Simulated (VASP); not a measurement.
**TiTe2WS2 (an interface model): single point with PBEsol+D3(BJ)**

The system is TiTe2WS2 (an interface model).

```xyz
6
Lattice="3.3852 0.0000 0.0000 -1.6926 2.9316 0.0000 0.0000 0.0000 24.7000" Properties=species:S:1:pos:R:3 pbc="T T T"
Te    1.6926    0.9772    7.3704
Te    1.6926    0.9772   11.0746
W     0.0000    1.9544    9.2220
S     1.6926    0.9772   14.4685
S     0.0000    0.0000   17.2706
Ti    0.0000    1.9544   15.8639
```

```
Program             : VASP 6.6.1
Task                : single point
Functional          : PBEsol
Dispersion          : D3(BJ)
Potentials or basis : VASP PAW PBE potentials, release 64 (Te, W_sv, S, Ti_sv)
Cutoff              : 400 eV
k mesh              : 12 × 12 × 1
Occupations         : gaussian, width 0.04 eV
Spin                : no spin polarisation
```

The largest force is 0.041 eV/Å and the band gap on the k mesh is 0.01 eV (least direct gap 0.07 eV). The dispersion energy per atom is -0.358 eV.

Forces on the atoms (eV/Å):
```
Te   0.000  0.000 -0.041
Te   0.000  0.000  0.039
W    0.000  0.000  0.000
S    0.000  0.000 -0.020
S    0.000  0.000  0.025
Ti   0.000  0.000 -0.003
```

Levels at points of the mesh, in eV from the valence-band top:
```csv
k point,band 22,band 23,band 24,band 25,band 26,band 27,band 28,band 29
"(0.00, 0.00, 0.00)",-0.57,-0.57,-0.03,-0.03,0.38,0.38,1.12,3.63
"(0.50, 0.00, 0.00)",-1.75,-1.50,-1.01,-0.07,0.01,1.48,1.87,2.14
```

Wall time 6.7 min on 1 thread of Intel Xeon 8481C (shared host), peak memory 0.37 GiB.

Caveat: the smearing spreads over this small gap; the PAW data sets were made with another functional, which shifts forces and pressure a little; spin-orbit coupling is left out, which moves the levels of the heavy elements.
